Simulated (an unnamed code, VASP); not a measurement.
CdInO4: VASP beside the unnamed code

```xyz
6
Lattice="4.2711 0.0000 0.0000 0.0000 4.2711 0.0000 0.0000 0.0000 6.7160" Properties=species:S:1:pos:R:3 pbc="T T T"
Cd    2.1355    2.1355    3.3580
In    0.0000    0.0000    0.0000
O     0.0000    0.0000    4.5588
O     2.1355    0.0000    0.0000
O     0.0000    2.1355    0.0000
O     0.0000    0.0000    2.1571
```

Alike in both runs: task relaxation of cell and atoms; functional PBE; k mesh 4 × 4 × 4; occupations gaussian, width 0.1 eV; no spin polarisation.

|  | VASP | unnamed code |
| --- | --- | --- |
| version | VASP 6.6.1 | unnamed code |
| potentials or method | VASP PAW PBE potentials, release 64 (Cd, In_d, O) | scalar-relativistic, plane waves, PAW |
| plane-wave cutoff (eV) | 600 | 420 |
| valence electrons in the cell | 49 | 57 |

|  | VASP | unnamed code | unnamed code less VASP |
| --- | --- | --- | --- |
| gap on the k mesh at the Fermi level, each at its own relaxed structure (eV) | none | none | - |
| relaxed volume (Å³/atom) | 16.50 | 16.57 | +0.074 |
| relaxed length of the cell vector where the two differ most in proportion (Å) | 5.996 | 6.033 | +0.0375 |

A gap of «none» marks a metal or a gap that the smearing closes. VASP's potentials hold 49 valence electrons a cell and the unnamed code's 57, so a difference there can come from the potentials and not from the codes.

The k mesh is coarse, so the values compare programs but aren't converged. Noted on VASP's run: the volume moved by over 15 %.

How long it took:

- unnamed code: 40 s of wall time on 1 thread of an Arm Neoverse V2, started by `dft run input.yaml --threads 1 --pin off --max-ram 2048MiB --backend cpu --events-out ev --progress --plain --runs-dir out`.

Each run was timed once on a shared host, so it is rough. The unnamed code's time covers its whole relaxation, of 10 steps. The unnamed code was a development build. These times show the scale of the cost.
